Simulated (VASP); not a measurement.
**Cl: electric field gradients with PBE**

Cl:

```xyz
1
Lattice="2.9074 0.0000 0.0000 0.0000 2.9074 0.0000 0.0000 0.0000 2.9074" Properties=species:S:1:pos:R:3 pbc="T T T"
Cl    0.0000    0.0000    0.0000
```

```json
{"Program": "VASP 6.6.1", "Task": "electric field gradients", "Functional": "PBE", "Potentials or basis": "VASP PAW PBE potentials, release 64 (Cl)", "Cutoff": "520 eV", "k mesh": "18 × 18 × 18", "Occupations": "fermi-dirac, width 0.05 eV", "Spin": "no spin polarisation", "Dipole correction": "no", "Further INCAR settings": "ALGO = Normal; EDIFF = 1e-08; NBANDS = 10"}
```

The pressure is -1.5 GPa and the band gap on the k mesh is zero (an odd number of electrons rules out a gap without spin polarisation). The largest electric field gradient by atom is under 0.05 V/Å² on every atom.

Levels at points of the mesh, in eV from the Fermi level:
```tsv
k point	band 2	band 3	band 4	band 5	band 6	band 7
(0.00, 0.00, 0.00)	-0.11	-0.11	-0.11	8.08	10.44	10.44
(0.50, 0.00, 0.00)	-4.63	0.43	0.43	11.54	11.92	13.08
(0.50, 0.50, 0.00)	-3.59	-3.59	0.91	6.89	13.49	16.48
(0.50, 0.50, 0.50)	-2.74	-2.74	-2.74	9.24	9.24	9.24
```

Wall time 20 s on 1 thread of Oxide Virtual Turin-like Processor, with other jobs on the host, peak memory 0.13 GiB.

Caveat: an odd number of electrons without spin polarisation forces a metal; a magnetic or distorted state may lie lower.
